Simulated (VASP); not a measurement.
# Al16SiH4 in VASP: notebook, part 3 of 3

VASP 6.6.1. Earlier steps stand in the parts before.

### 6 Single point, PBE+D3(BJ)

File INCAR:

```
SYSTEM = Al16SiH4
  PREC = Accurate
  ENCUT = 400
  EDIFF = 1E-6
  ISMEAR = 0
  SIGMA = 0.1
  LREAL = .False.
  LASPH = .True.
  NELM = 120
  ALGO = Normal
  ISIF = 2
  LWAVE = .False.
  LCHARG = .False.
  GGA = PE
  IVDW = 12
  NBANDS = 44
  GGA_COMPAT = .False.
  NELMDL = -8
```

File KPOINTS:

```
Automatic mesh
0
Gamma
  3 3 1
  0 0 0
```

File POSCAR:

```
Al16SiH4
1.0
    5.7275650000      0.0000000000      0.0000000000
    2.8637820000      4.9602170000      0.0000000000
    0.0000000000      0.0000000000     20.0148060000
Al Si H
16 1 4
Direct
    0.0000000000      0.0000000000      0.0499630124
    0.4999999127      0.0000000000      0.0499630124
    0.0000000504      0.4999998992      0.0499630124
    0.5000001377      0.4999998992      0.0499630124
    0.1651860770      0.1625392599      0.1674517854
    0.6628237805      0.1673394531      0.1668190539
    0.1742402044      0.6577790851      0.1665449568
    0.6630304094      0.6677754219      0.1671631491
   -0.1634340769      0.3339644213      0.2845062300
    0.3354590460      0.3418166987      0.2848659138
   -0.1669277792      0.8333849104      0.2851599961
    0.3393665408      0.8302021867      0.2871326857
   -0.0050306774      0.0071142049      0.3983535489
    0.4929293568      0.0131050718      0.4027934620
   -0.0081162069      0.5028536050      0.4007161498
    0.4831505980      0.4989047858      0.4158000332
    0.5078822041      0.4846533932      0.5407526308
    0.6340537379      0.7960323107      0.4656817058
    0.6019797785      0.1979943619      0.5606177747
    0.7197668272      0.5504751103      0.5626694558
    0.2607472989      0.6603176837      0.5814826284
```

Potentials or basis: VASP PAW PBE potentials, release 64 (Al, Si, H).

The run is started by

```
$ cat potpaw_PBE.64/Al/POTCAR potpaw_PBE.64/Si/POTCAR potpaw_PBE.64/H/POTCAR > POTCAR
$ mpirun -np 1 vasp_std > vasp.out
```

OUTCAR:

```text
SYSTEM = Al16SiH4
   PREC = Accurate
   ENCUT = 400
   EDIFF = 1E-6
   ISMEAR = 0
   LREAL = .False.
   LASPH = .True.
   NELM = 120
   ISIF = 2
   GGA = PE
   IVDW = 12
   NELMDL = -8
 IVDW          = 12

 ion  position               nearest neighbor table
   1  0.000  0.000  0.050-   5 2.86   2 2.86   4 2.86   3 2.86   3 2.86   2 2.86   4 2.86   6 2.88
                             7 2.89
   2  0.500  0.000  0.050-   6 2.86   1 2.86   3 2.86   4 2.86   4 2.86   1 2.86   3 2.86   8 2.87
                             5 2.88
   3  0.000  0.500  0.050-   7 2.86   4 2.86   2 2.86   1 2.86   1 2.86   4 2.86   2 2.86   8 2.88
                             5 2.89
   4  0.500  0.500  0.050-   7 2.84   6 2.86   8 2.86   3 2.86   1 2.86   2 2.86   2 2.86   3 2.86
                             1 2.86
   5  0.165  0.163  0.167-   8 2.84   9 2.85   1 2.86   7 2.86   6 2.86   6 2.86   7 2.87   2 2.88
                             8 2.88   3 2.89  12 2.91  10 2.92
   6  0.663  0.167  0.167-   7 2.80   2 2.86   8 2.86   4 2.86   5 2.86   5 2.86   8 2.87  10 2.87
                             1 2.88  11 2.89   9 2.90   7 2.92
   7  0.174  0.658  0.167-   6 2.80   8 2.83   4 2.84  10 2.84   3 2.86   5 2.86   5 2.87   1 2.89
                             8 2.90  11 2.92   6 2.92  12 2.94
   8  0.663  0.668  0.167-   7 2.83   5 2.84   6 2.86   4 2.86   2 2.87   6 2.87   9 2.87   3 2.88
                             5 2.88  12 2.89  11 2.89   7 2.90
[... 445 lines left out ...]
     40       4.9559      0.00000
 [bands above 40 left out]

------------------------ aborting loop because EDIFF is reached ----------------------------------------

 Edisp (eV)   -4.45368

 E8    (eV) :    -2.0036

  FORCE on cell =-STRESS in cart. coord.  units (eV):
  Direction    XX          YY          ZZ          XY          YZ          ZX
  --------------------------------------------------------------------------------------
  -------------------------------------------------------------------------------------
  Total     -10.18087    -8.96127    -3.51900     0.82623    -0.58061     0.12324
  in kB     -28.68624   -25.24981    -9.91534     2.32805    -1.63595     0.34724
  external pressure =      -21.28 kB  Pullay stress =        0.00 kB

 VOLUME and BASIS-vectors are now :
 -----------------------------------------------------------------------------
  energy-cutoff  :      400.00
  volume of cell :      568.62
      direct lattice vectors                 reciprocal lattice vectors
     5.727565000  0.000000000  0.000000000     0.174594265 -0.100802024  0.000000000
     2.863782000  4.960217000  0.000000000     0.000000000  0.201604083  0.000000000
     0.000000000  0.000000000 20.014806000     0.000000000  0.000000000  0.049963012

 POSITION                                       TOTAL-FORCE (eV/Angst)
 -----------------------------------------------------------------------------------
      0.00000      0.00000      1.00000        -0.000820      0.010699      0.009962
      2.86378      0.00000      1.00000         0.018261      0.025990      0.133830
      1.43189      2.48011      1.00000         0.003388      0.001818      0.143261
      4.29567      2.48011      1.00000        -0.027487     -0.032534      0.057680
      1.41159      0.80623      3.35151        -0.001006     -0.017513      0.011821
      4.27559      0.83004      3.33885        -0.006183     -0.004581     -0.003373
[... 13 lines left out ...]
      5.69895      2.73048     11.26172        -0.050915     -0.077439      0.020347
      3.38445      3.27532     11.63826        -0.042345      0.034149     -0.164990
 -----------------------------------------------------------------------------------
    total drift:                                0.000003      0.000198     -0.000396

  FREE ENERGIE OF THE ION-ELECTRON SYSTEM (eV)
  ---------------------------------------------------
  free  energy   TOTEN  =       -80.1376222303 eV

  energy  without entropy=      -80.1071730689  energy(sigma->0) =      -80.12239765
```

stdout:

```text
POSCAR found type information on POSCAR AlSiH
 POSCAR found :  3 types and      21 ions
 scaLAPACK will be used
 -----------------------------------------------------------------------------
|                                                                             |
|                                                                             |
|     You have a (more or less) 'large supercell' and for larger cells it     |
|     might be more efficient to use real-space projection operators.         |
|     Therefore, try LREAL= Auto in the INCAR file.                           |
|     Mind: For very accurate calculation, you might also keep the            |
|     reciprocal projection scheme (i.e. LREAL=.FALSE.).                      |
|                                                                             |
 -----------------------------------------------------------------------------

 LDA part: xc-table for (Slater+PW92), standard interpolation
 POSCAR, INCAR and KPOINTS ok, starting setup
 FFT: planning ... GRIDC
 FFT: planning ... GRID_SOFT
 FFT: planning ... GRID
 WAVECAR not read
 entering main loop
```

Run time: 4.3 min. Hardware: 1 thread of Intel Xeon 8481C, shared host; peak memory 0.55 GiB.

Results:

- Free energy: -80.1376 eV
- Largest force: 0.266 eV/Å
- Band gap on the k mesh: zero (bands 28 and 29 overlap by 0.45 eV)
- Dispersion energy per atom: -0.212 eV

Forces in eV/Å, atoms in the order of the input:
```
Al  -0.001  0.011  0.010
Al   0.018  0.026  0.134
Al   0.003  0.002  0.143
Al  -0.027 -0.033  0.058
Al  -0.001 -0.018  0.012
Al  -0.006 -0.005 -0.003
Al  -0.001 -0.010  0.003
Al  -0.008 -0.013  0.007
Al   0.009  0.003  0.007
Al   0.011  0.028 -0.004
Al   0.017  0.011 -0.008
Al   0.005  0.006  0.025
Al  -0.029  0.036  0.000
Al  -0.051  0.147 -0.144
Al  -0.038  0.044 -0.001
Al  -0.044  0.036  0.037
Si   0.093 -0.157  0.011
H    0.154 -0.075 -0.204
H   -0.010  0.003  0.062
H   -0.051 -0.077  0.020
H   -0.042  0.034 -0.165
```

Levels at points of the mesh, in eV from the Fermi level:
```csv
k point,band 24,band 25,band 26,band 27,band 28,band 29,band 30,band 31,band 32,band 33
"(0.00, 0.00, 0.00)",-2.37,-2.15,-1.93,-1.29,-1.16,-0.26,-0.15,-0.09,0.00,0.09
```

Caveat: the k points lie up to 0.42 Å⁻¹ apart; there is no dipole correction, which matters where the two faces differ.

### 7 The runs side by side

| cell | gap on the mesh (eV) | largest force (eV/Å) |
| --- | --- | --- |
| as given, atomic positions A | none | 0.01 |
| as given, atomic positions B | none | 0.11 |
| as given, atomic positions C | none | 0.17 |
| as given, atomic positions D | none | 0.01 |
| as given, atomic positions E | none | 0.27 |

Alike in all rows: task single point; level PBE+D3(BJ); potentials or basis VASP PAW PBE potentials, release 64 (Al, Si, H); no spin polarisation; k mesh 3 × 3 × 1; cutoff (eV) 400; smearing gaussian 0.1 eV.

Caveats: all runs use coarse meshes; there is no dipole correction, which matters where the two faces differ.

Total energies depend on the potentials used, so only differences within one code and one set of settings carry meaning.
